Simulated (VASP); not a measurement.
Wanted: the native input for a VASP 6.6.1 run.

```
Task                   : single point
Functional             : LDA
Potentials or basis    : VASP PAW LDA potentials, release 64 (C_h, O_h)
Cutoff                 : 1000 eV
k mesh                 : 2 × 2 × 1
Occupations            : gaussian, width 0.05 eV
Spin                   : no spin polarisation
Dipole correction      : no
Further INCAR settings : LREAL = Auto; ALGO = Normal; EDIFF = 1e-06; NBANDS = 57; NELMDL = -8
```

The structure of C19O lies in POSCAR:

```
C19O
1.0
    7.3980000000      0.0000000000      0.0000000000
   -3.6990000000      6.4068560000      0.0000000000
    0.0000000000      0.0000000000     12.0000000000
C O
19 1
Direct
    0.0076429966      0.0079834789      0.0713360000
    0.2287214168      0.1185509710      0.0712314167
    0.0078717222      0.3393341445      0.0713985833
    0.2284976526      0.4496695415      0.0714072500
    0.0057270623      0.6724841326      0.0712839167
    0.2306795809      0.7850060935      0.0710455833
    0.3412602298      0.0061084563      0.0709496667
    0.5619500266      0.1164377660      0.0709736667
    0.3390764816      0.3392086540      0.0713288333
    0.5640748775      0.4516658405      0.0713468333
    0.3410021378      0.6746795932      0.0712420000
    0.5621338904      0.7852804870      0.0712382500
    0.6724429550      0.0059375457      0.0709780000
    0.8973315895      0.1183190320      0.0712860833
    0.6743864765      0.3413149913      0.0712673333
    0.8954185914      0.4518298835      0.0713613333
    0.6745886036      0.6727054580      0.0713857500
    0.8951992446      0.7830002735      0.0713423333
    0.4825028225      0.9246474402      0.3170644167
    0.3132953728      0.8398167526      0.3426156667
```

One way to write it, as run:

INCAR

```
SYSTEM = C19O
PREC = Accurate ; ENCUT = 1000
EDIFF = 1E-6 ; ISMEAR = 0
SIGMA = 0.05 ; LREAL = Auto
LASPH = .TRUE. ; NELM = 120
ALGO = Normal ; ISIF = 2
LWAVE = .FALSE. ; LCHARG = .FALSE.
GGA = CA ; NBANDS = 57
GGA_COMPAT = .FALSE. ; NELMDL = -8
```

KPOINTS

```
regular mesh
0
G
  2 2 1
  0 0 0
```

Potentials or basis: VASP PAW LDA potentials, release 64 (C_h, O_h).

Command:

```sh
$ cat potpaw_LDA.64/C_h/POTCAR potpaw_LDA.64/O_h/POTCAR > POTCAR
$ mpirun -np 1 vasp_std > vasp.out
```

Results of the run:

| Property | Result |
| --- | --- |
| Largest force | 0.222 eV/Å |
| Band gap on the k mesh | 0.21 eV |

Caveat: the k points lie up to 0.49 Å⁻¹ apart; there is no dipole correction, which matters where the two faces differ.

Wall time 14 min on 1 thread of Intel(R) Xeon(R) Platinum 8559C (Emerald Rapids) (shared host), peak memory 1 GiB.
